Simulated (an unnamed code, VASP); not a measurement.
# Bi2Te3: VASP beside the unnamed code

```
CELL_PARAMETERS angstrom
2.30732 1.38972 10.20026
-2.07868 1.34586 10.15640
0.07633 -2.43060 10.14035
ATOMIC_POSITIONS crystal
Bi 0.40000 0.40000 0.40000
Bi 0.60000 0.60000 0.60000
Te 0.00000 0.00000 0.00000
Te 0.20950 0.20950 0.20950
Te 0.79050 0.79050 0.79050
```

Change from the starting cell: equal xy, yz and zx shear strains of +2 %, PAW files.

Alike in both runs: task electric field gradients; functional PBEsol; k mesh 7 × 7 × 7; occupations fermi-dirac, width 0.08 eV; no spin polarisation.

|  | VASP | unnamed code |
| --- | --- | --- |
| version | VASP 6.6.1 | unnamed code |
| potentials or method | VASP PAW PBE potentials, release 64 (Bi_d, Te) | PAW with the unnamed code's default frozen-core files, scalar-relativistic |
| plane-wave cutoff (eV) | 520 | 420 |
| valence electrons in the cell | 48 | 78 |

|  | VASP | unnamed code | unnamed code less VASP |
| --- | --- | --- | --- |
| pressure (GPa) | -0.5 | -0.6 | -0.02 |
| traceless stress, the component that is largest in VASP (GPa) | -1.05 | -1.05 | +0.003 |
| rms of the force components (eV/Å) | 0.069 | 0.073 | +0.0040 |
| size of Vzz on the site where it differs most (V/Å²) | 94.5 | 99.6 | +5.07 |

VASP's potentials were made for PBE, not for PBEsol. Atom by atom the forces differ by 0.007 eV/Å (rms over components). VASP's potentials hold 48 valence electrons a cell and the unnamed code's 78, so a difference there can come from the potentials and not from the codes.

Spin-orbit coupling is off throughout.

Time and hardware:

|  | VASP | unnamed code |
| --- | --- | --- |
| wall time | not given | 42 s |
| run on | 4 cores (one MPI rank each) | 2 threads |
| processor | Intel Xeon Platinum 8375C (Ice Lake) | Intel Xeon Platinum 8488C (Sapphire Rapids) |
| launch command | `mpirun -np 4 vasp_std > vasp.out` | `dft run input.yaml --threads 2 --pin off --max-ram 8192MiB --backend cpu --events-out ev --progress --plain --runs-dir out` |

Each time is that of a single run on a host shared with other jobs, which can slow it. A run may also have computed things that aren't shown. The unnamed code was a development build. These times show the scale of the cost.
